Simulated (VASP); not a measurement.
Set up this calculation in VASP 6.6.1, as the native input.

```yaml
Task: single point
Functional: PBE
Dispersion: D3(BJ)
Potentials_or_basis: VASP PAW PBE potentials, release 64 (Al, H)
Cutoff: 520 eV
k_mesh: 6 × 6 × 1
Occupations: gaussian, width 0.1 eV
Spin: no spin polarisation
Dipole_correction: yes
Further_INCAR_settings: LREAL = Auto; ALGO = Normal; EDIFF = 1e-06; NBANDS = 78
```

The structure of Al36H lies in POSCAR:

```
Al36H
1.0
    5.6288445221      0.0000000000      0.0000000000
   -2.8144222610      4.8747223501      0.0000000000
    0.0000000000      0.0000000000     35.8073562139
Al H
36 1
Direct
    0.1666666667      0.3333333333      0.1117088895
    0.1666666667      0.8333333333      0.1117088895
    0.6666666667      0.3333333333      0.1117088895
    0.6666666667      0.8333333333      0.1117088895
    0.0000000000      0.0000000000      0.1762280837
    0.0000000000      0.5000000000      0.1762280837
    0.5000000000      0.0000000000      0.1762280837
    0.5000000000      0.5000000000      0.1762280837
    0.3333333333      0.1666666667      0.2407472780
    0.3333333333      0.6666666667      0.2407472780
    0.8333333333      0.1666666667      0.2407472780
    0.8333333333      0.6666666667      0.2407472780
    0.0000000000      0.0000000000      0.3052664723
    0.0000000000      0.5000000000      0.3052664723
    0.5000000000      0.0000000000      0.3052664723
    0.5000000000      0.5000000000      0.3052664723
    0.1666666667      0.3333333333      0.3692823671
    0.1666666667      0.8333333333      0.3692823671
    0.6666666667      0.3333333333      0.3692823671
    0.6666666667      0.8333333333      0.3692823671
    0.0000000000      0.0000000000      0.4332765596
    0.0000000000      0.5000000000      0.4332765596
    0.5000000000      0.0000000000      0.4332765596
    0.5000000000      0.5000000000      0.4332765596
    0.3333333333      0.1666666667      0.4981718464
    0.3333333333      0.6666666667      0.4981718464
    0.8333333333      0.1666666667      0.4981718464
    0.8333333333      0.6666666667      0.4981718464
    0.0000000000      0.0000000000      0.5626837009
    0.0000000000      0.5000000000      0.5626837009
    0.5000000000      0.0000000000      0.5626837009
    0.5000000000      0.5000000000      0.5626837009
    0.1666666667      0.3333333333      0.6285679423
    0.1666666667      0.8333333333      0.6285679423
    0.6666666667      0.3333333333      0.6285679423
    0.6666666667      0.8333333333      0.6285679423
    0.3333333333      0.6666666667      0.7207277762
```

These files were run (other wordings do the same):

INCAR

```
SYSTEM = Al36H
ALGO     = Normal         ! electronic algorithm
DIPOL    = 0.5 0.5 0.379
EDIFF    = 1E-6           ! SCF threshold, eV
ENCUT    = 520            ! plane-wave cutoff, eV
GGA      = PE             ! functional
IDIPOL   = 3            
ISIF     = 2              ! what is computed and relaxed
ISMEAR   = 0              ! smearing method
IVDW     = 12             ! dispersion correction
LASPH    = .TRUE.         ! aspherical terms in the spheres
LCHARG   = .TRUE.         ! write CHGCAR
LDIPOL   = .TRUE.       
LELF     = .TRUE.         ! ELF
LREAL    = Auto         
LVACPOTAV= .TRUE.       
LVHAR    = .TRUE.       
LWAVE    = .FALSE.        ! write WAVECAR
NBANDS   = 78             ! bands
NELM     = 80             ! most SCF steps
PREC     = Accurate       ! precision mode
SIGMA    = 0.1            ! smearing width, eV
```

KPOINTS

```
k-points
0
G
  6 6 1
  0 0 0
```

Potentials or basis: VASP PAW PBE potentials, release 64 (Al, H).

Command:

```bash
$ cat potpaw_PBE.64/Al/POTCAR potpaw_PBE.64/H/POTCAR > POTCAR
$ mpirun -np 1 vasp_std > vasp.out
```

Results of the run:

```
Largest force              : 0.704 eV/Å
Band gap on the k mesh     : zero (an odd number of electrons rules out a gap without spin polarisation)
Dispersion energy per atom : -0.304 eV
```

It took 34 min on 1 thread of Intel(R) Xeon(R) Platinum 8124M CPU @ 3.00GHz (Skylake/Cascade Lake), on a shared host, peak memory 1.1 GiB.
